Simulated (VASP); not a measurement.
# ZnO (P6_3mc) in VASP: single point with PBEsol

Aim: the single point of ZnO with PBEsol.

Everything below comes from runs of VASP 6.6.1. Logs are shortened: lines on timing, memory, paths and dates and some standing lists are left out, and cuts for length are marked.

**1. The cell of the first run**

Symmetry: P6_3mc, No. 186, hexagonal system. The conventional cell has a = 3.183 Å, b = 3.183 Å, c = 5.139 Å, α = 90.00°, β = 90.00°, γ = 120.00°. Within 2.6 Å of Zn (site symmetry 3m) lie 4 O at 1.94 to 1.95 Å. O (site symmetry 3m) has 4 Zn at 1.94 to 1.95 Å within 2.6 Å.

**2. Single point, PBEsol**

File INCAR:

```
PREC = Accurate ; ENCUT = 1340
EDIFF = 1E-6 ; ISMEAR = 0
SIGMA = 0.01 ; LREAL = False
LASPH = True ; NELM = 120
ALGO = Normal ; ISIF = 2
LWAVE = False ; LCHARG = False
GGA = PS ; NBANDS = 26
GGA_COMPAT = False
```

File KPOINTS:

```
Automatic mesh
0
Gamma
  8 8 4
```

File POSCAR:

```
ZnO
1.0
    3.1832216670      0.0000000000      0.0000000000
   -1.5916108335      2.7567508295      0.0000000000
    0.0000000000      0.0000000000      5.1386655048
Zn O
2 2
Direct
    0.3333333333      0.6666666667      0.5000707410
    0.6666666667      0.3333333333      0.0000707410
    0.6666666667      0.3333333333      0.3789392590
    0.3333333333      0.6666666667      0.8789392590
```

Potentials or basis: VASP PAW PBE potentials, release 64 (Zn, O_h).

On the command line:

```bash
cat potpaw_PBE.64/Zn/POTCAR potpaw_PBE.64/O_h/POTCAR > POTCAR
mpirun -np 1 vasp_std > vasp.out
```

OUTCAR:

```text
PREC = Accurate
   ENCUT = 1340
   EDIFF = 1E-6
   ISMEAR = 0
   LREAL = False
   LASPH = True
   NELM = 120
   ISIF = 2
   GGA = PS

 ion  position               nearest neighbor table
   1  0.333  0.667  0.500-   3 1.94   3 1.94   3 1.94   4 1.95
   2  0.667  0.333  0.000-   4 1.94   4 1.94   4 1.94   3 1.95
   3  0.667  0.333  0.379-   1 1.94   1 1.94   1 1.94   2 1.95
   4  0.333  0.667  0.879-   2 1.94   2 1.94   2 1.94   1 1.95

  LATTYP: Found a hexagonal cell.
 ALAT       =     3.1832216670
 C/A-ratio  =     1.6142970997

  Lattice vectors:

 A1 = (   3.1832216670,   0.0000000000,   0.0000000000)
 A2 = (  -1.5916108335,   2.7567508295,   0.0000000000)
 A3 = (   0.0000000000,   0.0000000000,   5.1386655048)

Analysis of symmetry for initial positions (statically):
=====================================================================
 Subroutine PRICEL returns:
 Original cell was already a primitive cell.

 Routine SETGRP: Setting up the symmetry group for a
 hexagonal supercell.

 Subroutine GETGRP returns: Found 12 space group operations
 (whereof  6 operations were pure point group operations)
 out of a pool of 24 trial point group operations.

The static configuration has the point symmetry C_3v.
 The point group associated with its full space group is C_6v.

Analysis of symmetry for dynamics (positions and initial velocities):
=====================================================================
 Subroutine PRICEL returns:
 Original cell was already a primitive cell.

 Routine SETGRP: Setting up the symmetry group for a
 hexagonal supercell.

 Subroutine GETGRP returns: Found 12 space group operations
 (whereof  6 operations were pure point group operations)
 out of a pool of 24 trial point group operations.

The dynamic configuration has the point symmetry C_3v.
 The point group associated with its full space group is C_6v.

 Subroutine INISYM returns: Found 12 space group operations
 (whereof  6 operations are pure point group operations),
 and found     1 'primitive' translations

----------------------------------------------------------------------------------------

                                     Primitive cell

  volume of cell :      45.0936

  direct lattice vectors                    reciprocal lattice vectors
     3.183221667  0.000000000  0.000000000     0.314147145  0.181372939  0.000000000
    -1.591610834  2.756750830  0.000000000     0.000000000  0.362745878  0.000000000
     0.000000000  0.000000000  5.138665505     0.000000000  0.000000000  0.194603054

  length of vectors
     3.183221667  3.183221667  5.138665505     0.362745878  0.362745878  0.194603054

  position of ions in fractional coordinates (direct lattice)
     0.333333333  0.666666667  0.500070741
     0.666666667  0.333333333  0.000070741
     0.666666667  0.333333333  0.378939259
     0.333333333  0.666666667  0.878939259

  ion indices of the primitive-cell ions
   primitive index   ion index
                 1           1
                 2           2
                 3           3
                 4           4

----------------------------------------------------------------------------------------

 KPOINTS: Automatic mesh

Automatic generation of k-mesh.
 Grid dimensions read from file:
 generate k-points for:    8    8    4

 Generating k-lattice:

  Cartesian coordinates                     Fractional coordinates (reciprocal lattice)
     0.039268393  0.022671617  0.000000000     0.125000000  0.000000000  0.000000000
     0.000000000  0.045343235  0.000000000     0.000000000  0.125000000  0.000000000
     0.000000000  0.000000000  0.048650763     0.000000000  0.000000000  0.250000000

  Length of vectors
     0.045343235  0.045343235  0.048650763

  Shift w.r.t. Gamma in fractional coordinates (k-lattice)
     0.000000000  0.000000000  0.000000000

 Subroutine IBZKPT returns following result:
 ===========================================

 Found     30 irreducible k-points:

 Following reciprocal coordinates:
            Coordinates               Weight
  0.000000  0.000000  0.000000      1.000000
  0.125000  0.000000  0.000000      6.000000
  0.250000  0.000000  0.000000      6.000000
  0.375000 -0.000000  0.000000      6.000000
  0.500000  0.000000  0.000000      3.000000
  0.125000  0.125000  0.000000      6.000000
[... 16 lines left out ...]
  0.250000  0.000000  0.500000      6.000000
  0.375000 -0.000000  0.500000      6.000000
 [... further k-points ...]
   k-points           NKPTS =     30   k-points in BZ     NKDIM =     30   number of bands    NBANDS=     26
   number of dos      NEDOS =    301   number of ions     NIONS =      4
   total plane-waves  NPLWV = 102400
   dimension x,y,z NGX =    40 NGY =   40 NGZ =   64
   dimension x,y,z NGXF=    80 NGYF=   80 NGZF=  128
   ions per type =               2   2
   NGX,Y,Z   is equivalent  to a cutoff of  20.89, 20.89, 20.71 a.u.
   NGXF,Y,Z  is equivalent  to a cutoff of  41.78, 41.78, 41.41 a.u.
 SYSTEM =  unknown system
   PREC   = accura    normal or accurate (medium, high low for compatibility)
   ISTART =      0    job   : 0-new  1-cont  2-samecut
   ICHARG =      2    charge: 1-file 2-atom 10-const
   ISPIN  =      1    spin polarized calculation?
   LNONCOLLINEAR =      F non collinear calculations
   LSORBIT =      F    spin-orbit coupling
   LASPH  =      T    aspherical Exc in radial PAW
   ENCUT  = 1340.0 eV  98.49 Ry    9.92 a.u.   9.50  9.50 15.34*2*pi/ulx,y,z
   NELM   =    120;   NELMIN=  2; NELMDL= -5     # of ELM steps
   EDIFF  = 0.1E-05   stopping-criterion for ELM
   LREAL  =      F    real-space projection
   EDIFFG = 0.1E-04   stopping-criterion for IOM
   NSW    =      0    number of steps for IOM
   IBRION =     -1    ionic relax: 0-MD 1-quasi-New 2-CG
   NFREE  =      0    steps in history (QN), initial steepest desc. (CG)
   ISIF   =      2    stress and relaxation
   ISYM   =      2    0-nonsym 1-usesym 2-fastsym
   POTIM  = 0.5000    time-step for ionic-motion
   TEBEG  =    0.0;   TEEND  =   0.0 temperature during run
   PSTRESS=    0.0 pullay stress
   NELECT =      36.0000    total number of electrons
   NUPDOWN=      -1.0000    fix difference up-down
   EMIN   =  10.00;   EMAX   =-10.00  energy-range for DOS
   EFERMI =   0.00;   METHOD = LEGACY
   ISMEAR =     0;   SIGMA  =   0.01  broadening in eV -4-tet -1-fermi 0-gaus
   EFERMI_NEDOS =   21; number of points for ismear=-14 and -15
   IALGO  =     38    algorithm
   IMIX   =      4    mixing-type and parameters
     AMIX     =   0.40;   BMIX     =  1.00
     AMIX_MAG =   1.60;   BMIX_MAG =  1.00
  volume/ion in A,a.u.               =      11.27        76.08
  Fermi-wavevector in a.u.,A,eV,Ry     =   1.518696  2.869919 31.380973  2.306436
  Thomas-Fermi vector in A             =   2.627782
   LORBIT       =      0    0 simple, 1 ext, 2 COOP (PROOUT), +10 PAW based schemes
   GGA     = PS    functional components
   LHFCALC =     F    Hartree Fock is set to
   AEXX    =    0.0000 exact exchange contribution
   IVDW    =     0    specifies the selected vdW correction
   LEPSILON=     F    determine dielectric tensor
   LRPA    =     F    only Hartree local field effects (RPA)
 non-spin polarized calculation
 Gauss-broadening in eV      SIGMA  =   0.01
  energy-cutoff  :     1340.00
  volume of cell :       45.09
 maximum number of plane-waves:      5071
 NGX is ok and might be reduce to    40

 number of electron      35.9999999 magnetization

 Free energy of the ion-electron system (eV)
  ---------------------------------------------------
  ext. energy  EPLUGINS =         0.00000000
  ---------------------------------------------------
  free energy    TOTEN  =       -19.36547268 eV

  energy without entropy =      -19.36547268  energy(sigma->0) =      -19.36547268

 E-fermi :   1.9604     XC(G=0): -11.4835

 val. band max:        1.9027062216   @ k =   0.0000   0.0000   0.0000
 cond. band min:       2.6569556112   @ k =   0.0000   0.0000   0.0000
 fundamental gap:      0.7542493897
 Fermi energy:         1.9603793954

 k-point     1 :       0.0000    0.0000    0.0000
  band No.  band energies     occupation
      1     -16.6022      2.00000
      2     -15.7750      2.00000
      3      -4.2697      2.00000
      4      -4.1029      2.00000
      5      -4.1029      2.00000
      6      -4.0551      2.00000
[... 18 lines left out ...]
     25      16.3188      0.00000
     26      16.3188      0.00000

 k-point     2 :       0.1250    0.0000    0.0000
  band No.  band energies     occupation
      1     -16.5052      2.00000
      2     -15.7319      2.00000
      3      -4.2394      2.00000
      4      -4.1093      2.00000
      5      -4.0500      2.00000
      6      -4.0041      2.00000
[... 18 lines left out ...]
     25      16.2908      0.00000
     26      16.5057      0.00000

 k-point     3 :       0.2500    0.0000    0.0000
  band No.  band energies     occupation
      1     -16.2545      2.00000
      2     -15.6354      2.00000
      3      -4.4430      2.00000
      4      -4.0489      2.00000
      5      -3.9348      2.00000
      6      -3.8436      2.00000
[... 18 lines left out ...]
     25      15.4768      0.00000
     26      16.3541      0.00000

 k-point     4 :       0.3750   -0.0000    0.0000
  band No.  band energies     occupation
      1     -15.9636      2.00000
      2     -15.5645      2.00000
      3      -4.5184      2.00000
      4      -4.1602      2.00000
      5      -3.8487      2.00000
      6      -3.6220      2.00000
[... 18 lines left out ...]
     25      15.4002      0.00000
     26      16.3333      0.00000
[... 496 lines left out ...]
      1     -16.1285      2.00000
      2     -16.1285      2.00000
      3      -4.4589      2.00000
      4      -4.4589      2.00000
      5      -3.9808      2.00000
      6      -3.9808      2.00000
[... 18 lines left out ...]
     25      15.4008      0.00000
     26      15.4008      0.00000

 k-point    23 :       0.2500    0.0000    0.5000
  band No.  band energies     occupation
      1     -15.9463      2.00000
      2     -15.9463      2.00000
      3      -4.5751      2.00000
      4      -4.5751      2.00000
      5      -3.8374      2.00000
      6      -3.8374      2.00000
[... 18 lines left out ...]
     25      15.6635      0.00000
     26      15.6635      0.00000

 k-point    24 :       0.3750   -0.0000    0.5000
  band No.  band energies     occupation
      1     -15.7567      2.00000
      2     -15.7567      2.00000
      3      -4.6535      2.00000
      4      -4.6535      2.00000
      5      -3.6451      2.00000
      6      -3.6451      2.00000
[... 18 lines left out ...]
     25      15.7995      0.00000
     26      15.7995      0.00000

 [... further k-points ...]

------------------------ aborting loop because EDIFF is reached ----------------------------------------

  FORCE on cell =-STRESS in cart. coord.  units (eV):
  Direction    XX          YY          ZZ          XY          YZ          ZX
  --------------------------------------------------------------------------------------
  -------------------------------------------------------------------------------------
  Total        2.2654581      2.2654581      2.2684097      0.0000000      0.0000000      0.0000000
  in kB       80.4918427     80.4918427     80.5967122      0.0000000      0.0000000      0.0000000
  external PRESSURE =      80.5267992 kB  Pullay stress =       0.0000000 kB

 VOLUME and BASIS-vectors are now :
 -----------------------------------------------------------------------------
  energy-cutoff  :     1340.00
  volume of cell :       45.09
      direct lattice vectors                 reciprocal lattice vectors
     3.183221667  0.000000000  0.000000000     0.314147145  0.181372939  0.000000000
    -1.591610834  2.756750830  0.000000000     0.000000000  0.362745878  0.000000000
     0.000000000  0.000000000  5.138665505     0.000000000  0.000000000  0.194603054

 POSITION                                       TOTAL-FORCE (eV/Angst)
 -----------------------------------------------------------------------------------
     -0.00000      1.83783      2.56970        -0.000000      0.000000      0.000665
      1.59161      0.91892      0.00036        -0.000000     -0.000000      0.000665
      1.59161      0.91892      1.94724         0.000000      0.000000     -0.000665
     -0.00000      1.83783      4.51657        -0.000000     -0.000000     -0.000665
 -----------------------------------------------------------------------------------
    total drift:                                0.000000     -0.000000      0.000368

  FREE ENERGIE OF THE ION-ELECTRON SYSTEM (eV)
  ---------------------------------------------------
  free  energy   TOTEN  =       -19.3654726759 eV

  energy  without entropy=      -19.3654726759  energy(sigma->0) =      -19.36547268
```

It took 4.2 min on 1 thread of Intel Xeon Platinum 8375C at 2.90GHz (Ice Lake), shared host; peak memory 0.37 GiB.

Results:

```
Free energy            : -19.3655 eV
Pressure               : 8.1 GPa
Band gap on the k mesh : 0.75 eV
```

Levels at points of the mesh, in eV from the valence-band top:
```
           k point  band 16  band 17  band 18  band 19  band 20  band 21
(0.00, 0.00, 0.00)    -0.11     0.00     0.00     0.75     5.32     8.25
(0.50, 0.00, 0.00)    -2.47    -1.40    -0.92     5.91     6.77     7.48
(0.00, 0.00, 0.50)    -0.43    -0.43    -0.43     3.48     3.48    10.13
(0.50, 0.00, 0.50)    -1.64    -1.50    -1.50     5.64     5.64     8.65
```

Caveat: the cell stands under pressure; semilocal functionals underestimate gaps, and a narrow one can read as zero; the PAW data sets were made with another functional, which shifts forces and pressure a little.
